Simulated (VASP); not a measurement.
Write the native input for VASP 6.6.1 that does the following.

```
Task                   : relaxation of cell and atoms
Functional             : PBE
Potentials or basis    : VASP PAW PBE potentials, release 64 (Al, O)
Cutoff                 : 600 eV
k mesh                 : 8 × 6 × 4
Occupations            : gaussian, width 0.02 eV
Spin                   : no spin polarisation
Dipole correction      : no
Further INCAR settings : ALGO = Normal; EDIFF = 1e-06; IBRION = 2; EDIFFG = -0.02; NSW = 70; ISIF = 3
```

The structure of Al2O3 lies in POSCAR:

```
Al2O3
1.0
    3.0555526554     -0.0000024387      0.0000247245
   -0.0000029732      3.5404818185     -0.0000856097
    0.0000627194     -0.0001781268      9.0742242559
Al O
4 6
Direct
    0.2431221781      0.7621939027      0.8716222851
    1.2431476039      0.7622156579      0.3060125084
   -0.2568646399      0.5109064086      0.5888123481
    0.7431556698      0.2593974877      0.0888438213
    0.7431432672      0.7500918299      0.4082328475
    0.7431509110      0.7592264097      0.0888812225
    0.2431344870      0.2856684310      0.5888270675
   -0.2568718891      0.7500763418      0.7694091576
    0.2431306284      0.2584588049      0.9468847269
    0.2431517836      0.2584647259      0.2307740151
```

These files were run (other wordings do the same):

INCAR

```
PREC     = Accurate       # precision mode
ENCUT    = 600            # plane-wave cutoff, eV
EDIFF    = 1E-6           # SCF threshold, eV
ISMEAR   = 0              # smearing method
SIGMA    = 0.02           # smearing width, eV
LREAL    = False          # projectors in reciprocal space
LASPH    = True           # aspherical terms in the spheres
NELM     = 100            # most SCF steps
ALGO     = Normal         # electronic algorithm
ISIF     = 3              # what is computed and relaxed
LWAVE    = False          # write WAVECAR
LCHARG   = False          # write CHGCAR
GGA      = PE             # functional
IBRION   = 2              # ionic algorithm
NSW      = 70             # ionic steps
EDIFFG   = -0.02          # ionic threshold
```

KPOINTS

```
Automatic mesh
0
Gamma
  8 6 4
```

Potentials or basis: VASP PAW PBE potentials, release 64 (Al, O).

Run with:

```sh
$ cat potpaw_PBE.64/Al/POTCAR potpaw_PBE.64/O/POTCAR > POTCAR
$ mpirun -np 1 vasp_std > vasp.out
```

Results of the run:

* Relaxed volume: 9.80 Å³/atom
* Relaxed cell: a = 3.054 Å, b = 3.536 Å, c = 9.076 Å, α = 90.00°, β = 90.00°, γ = 90.00°
* Space group after relaxing (to 0.1 Å): Pmm2 (No. 25)
* Energy gained by relaxing: 0.0 meV/atom
* Ionic steps: 4
* Pressure after relaxing: 0.0 GPa
* Largest force after relaxing: 0.013 eV/Å
* Band gap on the k mesh: 3.67 eV (least direct gap 4.19 eV)

Wall time 11 min on 1 thread of Intel(R) Xeon(R) Platinum 8259CL CPU @ 2.50GHz (Skylake/Cascade Lake), with other jobs on the host, peak memory 0.39 GiB.
